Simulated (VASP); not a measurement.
# TaN in VASP: a series of runs

Runs on TaN. Level: PBEsol. Tasks: single point.

Program: VASP 6.6.1. These are calculated values, not measurements. Logs are shortened: lines on timing, memory, paths and dates and some standing lists are left out, and cuts for length are marked.

### 1 The cell of the first run

It takes space group P6/mmm (No. 191, hexagonal). The conventional cell has a = 5.205 Å, b = 5.205 Å, c = 2.904 Å, α = 90.00°, β = 90.00°, γ = 120.00°. Within 3.4 Å of Ta (site symmetry 6/mmm) lie 6 N at 2.60 Å and 14 Ta at 2.90 to 3.34 Å. Ta (site symmetry -6m2) has 6 N at 2.09 Å and 5 Ta at 2.90 to 3.01 Å within 3.1 Å. Within 3.0 Å of N (site symmetry mmm) lie 6 Ta at 2.09 to 2.60 Å and 6 N at 2.60 to 2.90 Å.

### 2 Single point, PBEsol

File INCAR:

```
SYSTEM = TaN
PREC = Accurate
ENCUT = 600
EDIFF = 1E-6
ISMEAR = 0
SIGMA = 0.1
LREAL = .False.
LASPH = .True.
NELM = 120
ALGO = Normal
ISIF = 2
LWAVE = .False.
LCHARG = .True.
GGA = PS
LELF = .True.
LVHAR = .True.
ISYM = 0
NBANDS = 36
GGA_COMPAT = .False.
```

File KPOINTS:

```
regular mesh
0
Gamma
  12 4 13
  0 0 0
```

File POSCAR:

```
TaN
1.0
    2.9035873959      0.0000000000      0.0000000000
    0.0000000000      9.0154793236      0.0000000000
    0.0000000000      4.5077396618      2.6025447072
Ta N
3 3
Direct
    0.0000000000      0.0000000000      0.0000000000
    0.5000000000      0.6666666667      0.0000000000
    0.5000000000      0.3333333333      0.0000000000
    0.0000000000      0.5000000000      0.5000000000
    0.0000000000      0.5000000000      0.0000000000
    0.0000000000      0.0000000000      0.5000000000
```

Potentials or basis: VASP PAW PBE potentials, release 64 (Ta_sv_GW, N).

Launch:

```
> cat potpaw_PBE.64/Ta_sv_GW/POTCAR potpaw_PBE.64/N/POTCAR > POTCAR
> mpirun -np 1 vasp_std > vasp.out
```

OUTCAR:

```text
SYSTEM = TaN
   PREC = Accurate
   ENCUT = 600
   EDIFF = 1E-6
   ISMEAR = 0
   LREAL = .False.
   LASPH = .True.
   NELM = 120
   ISIF = 2
   GGA = PS
   ISYM = 0

 ion  position               nearest neighbor table
   1  0.000  0.000  0.000-
   2  0.500  0.667  0.000-   4 2.09   6 2.09   4 2.09   6 2.09   5 2.09   5 2.09   3 3.01   3 3.01
                             3 3.01
   3  0.500  0.333  0.000-   6 2.09   4 2.09   6 2.09   4 2.09   5 2.09   5 2.09   2 3.01   2 3.01
                             2 3.01
   4  0.000  0.500  0.500-   3 2.09   2 2.09   3 2.09   2 2.09
   5  0.000  0.500  0.000-   2 2.09   3 2.09   2 2.09   3 2.09
   6  0.000  0.000  0.500-   2 2.09   3 2.09   2 2.09   3 2.09

IMPORTANT INFORMATION: All symmetrisations will be switched off!
NOSYMM: (Re-)initialisation of all symmetry stuff for point group C_1.

----------------------------------------------------------------------------------------

                                     Primitive cell

  volume of cell :      68.1274

  direct lattice vectors                    reciprocal lattice vectors
     2.903587396  0.000000000  0.000000000     0.344401550  0.000000000  0.000000000
     0.000000000  9.015479324  0.000000000     0.000000000  0.110920336 -0.192119658
     0.000000000  4.507739662  2.602544707     0.000000000  0.000000000  0.384239317

  length of vectors
     2.903587396  9.015479324  5.205089414     0.344401550  0.221840673  0.384239317

  position of ions in fractional coordinates (direct lattice)
     0.000000000  0.000000000  0.000000000
     0.500000000  0.666666667  0.000000000
     0.500000000  0.333333333  0.000000000
     0.000000000  0.500000000  0.500000000
     0.000000000  0.500000000  0.000000000
     0.000000000  1.000000000  0.500000000

  ion indices of the primitive-cell ions
   primitive index   ion index
                 1           1
                 2           2
                 3           3
                 4           4
                 5           5
                 6           6

----------------------------------------------------------------------------------------

 KPOINTS: regular mesh

Automatic generation of k-mesh.
 Grid dimensions read from file:
 generate k-points for:   12    4   13

 Generating k-lattice:

  Cartesian coordinates                     Fractional coordinates (reciprocal lattice)
     0.028700129  0.000000000  0.000000000     0.083333333  0.000000000  0.000000000
     0.000000000  0.027730084 -0.048029915     0.000000000  0.250000000 -0.000000000
[... 84 lines left out ...]
   IBRION =     -1    ionic relax: 0-MD 1-quasi-New 2-CG
   NFREE  =      0    steps in history (QN), initial steepest desc. (CG)
   ISIF   =      2    stress and relaxation
   ISYM   =      0    0-nonsym 1-usesym 2-fastsym
   POTIM  = 0.5000    time-step for ionic-motion
   TEBEG  =    0.0;   TEEND  =   0.0 temperature during run
   PSTRESS=    0.0 pullay stress
   NELECT =      54.0000    total number of electrons
   NUPDOWN=      -1.0000    fix difference up-down
   EMIN   =  10.00;   EMAX   =-10.00  energy-range for DOS
   EFERMI =   0.00;   METHOD = LEGACY
   ISMEAR =     0;   SIGMA  =   0.10  broadening in eV -4-tet -1-fermi 0-gaus
   EFERMI_NEDOS =   21; number of points for ismear=-14 and -15
   IALGO  =     38    algorithm
   IMIX   =      4    mixing-type and parameters
     AMIX     =   0.40;   BMIX     =  1.00
     AMIX_MAG =   1.60;   BMIX_MAG =  1.00
  volume/ion in A,a.u.               =      11.35        76.62
  Fermi-wavevector in a.u.,A,eV,Ry     =   1.515068  2.863063 31.231233  2.295431
  Thomas-Fermi vector in A             =   2.624641
   LORBIT       =      0    0 simple, 1 ext, 2 COOP (PROOUT), +10 PAW based schemes
   GGA     = PS    functional components
   LHFCALC =     F    Hartree Fock is set to
   AEXX    =    0.0000 exact exchange contribution
   IVDW    =     0    specifies the selected vdW correction
   LEPSILON=     F    determine dielectric tensor
   LRPA    =     F    only Hartree local field effects (RPA)
 non-spin polarized calculation
 Gauss-broadening in eV      SIGMA  =   0.10
  energy-cutoff  :      600.00
  volume of cell :       68.13
 maximum number of plane-waves:      2306
   NGX = 11   NGY = 37   NGZ = 21

 number of electron      53.9999989 magnetization

 Free energy of the ion-electron system (eV)
  ---------------------------------------------------
  ext. energy  EPLUGINS =         0.00000000
  ---------------------------------------------------
  free energy    TOTEN  =       -76.34353401 eV

  energy without entropy =      -76.33984538  energy(sigma->0) =      -76.34168970

 E-fermi :  11.9645     XC(G=0): -13.5159

 val. band max:       11.9424509173   @ k =  -0.0833   0.2500   0.0769
 cond. band min:      11.9748429020   @ k =   0.4167   0.5000   0.2308
 fundamental gap:      0.0323919847
 Fermi energy:        11.9645032973

 k-point     1 :       0.0000    0.0000    0.0000
  band No.  band energies     occupation
      1     -57.2672      2.00000
      2     -57.2208      2.00000
      3     -56.9620      2.00000
      4     -24.1174      2.00000
      5     -24.1173      2.00000
      6     -23.7417      2.00000
[... 925 lines left out ...]
     35      15.4866      0.00000
     36      17.0705      0.00000

 [... further k-points ...]

------------------------ aborting loop because EDIFF is reached ----------------------------------------

  FORCE on cell =-STRESS in cart. coord.  units (eV):
  Direction    XX          YY          ZZ          XY          YZ          ZX
  --------------------------------------------------------------------------------------
  -------------------------------------------------------------------------------------
  Total        0.1239301      0.0284174      0.0367666      0.0000181      0.0068233      0.0000172
  in kB        2.9145085      0.6683029      0.8646544      0.0004267      0.1604653      0.0004054
  external PRESSURE =       1.4824886 kB  Pullay stress =       0.0000000 kB

 VOLUME and BASIS-vectors are now :
 -----------------------------------------------------------------------------
  energy-cutoff  :      600.00
  volume of cell :       68.13
      direct lattice vectors                 reciprocal lattice vectors
     2.903587396  0.000000000  0.000000000     0.344401550  0.000000000  0.000000000
     0.000000000  9.015479324  0.000000000     0.000000000  0.110920336 -0.192119658
     0.000000000  4.507739662  2.602544707     0.000000000  0.000000000  0.384239317

 POSITION                                       TOTAL-FORCE (eV/Angst)
 -----------------------------------------------------------------------------------
      0.00000      0.00000      0.00000        -0.000004      0.000009     -0.000002
      1.45179      6.01032      0.00000        -0.000001     -0.004210     -0.009449
      1.45179      3.00516      0.00000        -0.000001      0.004201      0.009448
      0.00000      6.76161      1.30127        -0.000004      0.000007      0.000035
      0.00000      4.50774      0.00000         0.000002     -0.000018      0.000003
      0.00000      2.25387      1.30127         0.000008      0.000011     -0.000035
 -----------------------------------------------------------------------------------
    total drift:                                0.000005     -0.000004      0.000011

  FREE ENERGIE OF THE ION-ELECTRON SYSTEM (eV)
  ---------------------------------------------------
  free  energy   TOTEN  =       -76.3435340077 eV

  energy  without entropy=      -76.3398453836  energy(sigma->0) =      -76.34168970
```

OSZICAR:

```text
N       E                     dE             d eps       ncg     rms          rms(c)
DAV:   1     0.490162221692E+03    0.49016E+03   -0.35937E+04 22608   0.171E+03
DAV:   2    -0.532375690565E+02   -0.54340E+03   -0.53090E+03 28712   0.437E+02
DAV:   3    -0.887659969534E+02   -0.35528E+02   -0.35215E+02 29656   0.116E+02
[... 12 lines left out ...]
DAV:  16    -0.763475515982E+02    0.84122E-02   -0.14195E-02 30796   0.578E-01    0.198E+01
DAV:  17    -0.763439421638E+02    0.36094E-02   -0.79580E-03 28152   0.431E-01    0.741E+00
DAV:  18    -0.763435535982E+02    0.38857E-03   -0.16329E-03 31276   0.201E-01    0.254E+00
DAV:  19    -0.763435341560E+02    0.19442E-04   -0.99427E-05 29652   0.522E-02    0.519E-01
DAV:  20    -0.763435340077E+02    0.14829E-06   -0.57615E-06 27080   0.134E-02
   1 F= -.76343534E+02 E0= -.76341690E+02  d E =-.368862E-02
```

stdout:

```text
POSCAR found type information on POSCAR TaN
 POSCAR found :  2 types and       6 ions
 scaLAPACK will be used
 -----------------------------------------------------------------------------
|                                                                             |
|                                                                             |
[... 21 lines left out ...]
|     Results are often still useful ...                                      |
|                                                                             |
 -----------------------------------------------------------------------------

 POSCAR, INCAR and KPOINTS ok, starting setup
 FFT: planning ... GRIDC
 FFT: planning ... GRID_SOFT
 FFT: planning ... GRID
 WAVECAR not read
 entering main loop
```

It took 13 min on 1 thread of Intel Xeon 6975P-C (Granite Rapids), shared host; peak memory 0.85 GiB.

What came out:

```yaml
Free_energy: -76.3435 eV
Pressure: 0.1 GPa
Largest_force: 0.010 eV/Å
Band_gap_on_the_k_mesh: zero (bands 27 and 28 overlap by 2.22 eV)
```

Forces on the atoms (eV/Å):
```
Ta   0.000  0.000  0.000
Ta   0.000 -0.004 -0.009
Ta   0.000  0.004  0.009
N    0.000  0.000  0.000
N    0.000  0.000  0.000
N    0.000  0.000  0.000
```

Stress tensor (GPa, compression positive):
```
0.29 0.00 0.00
0.00 0.07 0.02
0.00 0.02 0.09
```

Levels at points of the mesh, in eV from the Fermi level:
| k point | band 23 | band 24 | band 25 | band 26 | band 27 | band 28 | band 29 | band 30 | band 31 | band 32 |
| --- | --- | --- | --- | --- | --- | --- | --- | --- | --- | --- |
| (0.00, 0.00, 0.00) | -3.01 | -3.01 | -2.49 | -2.10 | -1.26 | -1.26 | 0.85 | 0.86 | 1.16 | 2.19 |
| (0.50, 0.00, 0.00) | -3.71 | -3.10 | -3.10 | -1.91 | 0.87 | 0.88 | 1.55 | 1.71 | 2.52 | 2.52 |
| (0.00, 0.50, 0.00) | -4.56 | -3.40 | -2.91 | -1.69 | -0.71 | 1.32 | 1.85 | 1.87 | 2.33 | 2.45 |
| (0.50, 0.50, 0.00) | -4.46 | -3.37 | -3.09 | -2.11 | -1.22 | 1.06 | 1.36 | 3.13 | 3.42 | 3.58 |

Caveat: the PAW data sets were made with another functional, which shifts forces and pressure a little; spin-orbit coupling is left out, which moves the levels of the heavy elements.

(Continued in part 2 of 3.)

The gap in the log of VASP goes by the Fermi energy; the results here count the filled bands.